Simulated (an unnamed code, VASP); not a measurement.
# Two plane-wave programs on AlIn3Cl

```
CELL_PARAMETERS angstrom
5.44342 0.00000 0.00000
0.00000 5.44342 0.00000
0.00000 0.00000 5.44342
ATOMIC_POSITIONS crystal
Al 0.00000 0.00000 0.00000
In 0.50000 0.00000 0.00000
In 0.00000 0.50000 0.00000
In 0.00000 0.00000 0.50000
Cl 0.50000 0.50000 0.50000
```

Change from the starting cell: species swapped into the SrVO3 type (Pm-3m, No. 221).

Alike in both runs: functional PBE; k mesh 8 × 8 × 8; occupations gaussian, width 0.1 eV; no spin polarisation.

The unnamed code relaxed the structure, and its values are those at the end. VASP's run is a single point on that final structure, the one shown.

|  | VASP | unnamed code |
| --- | --- | --- |
| version | VASP 6.6.1 | unnamed code |
| potentials or method | VASP PAW PBE potentials, release 64 (Al, In_d, Cl) | scalar-relativistic, plane waves, PAW |
| plane-wave cutoff (eV) | 520 | 420 |
| valence electrons in the cell | 49 | 49 |

|  | VASP | unnamed code | unnamed code less VASP |
| --- | --- | --- | --- |
| gap on the k mesh at the Fermi level (eV) | none | none | - |
| pressure (GPa) | 0.0 | 0.0 | +0.05 |

A gap of «none» marks a metal or a gap that the smearing closes. The functional is the same, so the differences come from potentials, cutoffs and numerics.

How long it took:

- unnamed code: 45 s of wall time on 1 thread of an Arm Neoverse V1, started by `dft run input.yaml --threads 1 --pin off --max-ram 2048MiB --backend cpu --events-out ev --progress --plain --runs-dir out`.

Each run was timed once on a host shared with other jobs, which can slow it. The unnamed code's time covers its whole relaxation, of 4 steps. The unnamed code was a development build. These times show the scale of the cost.
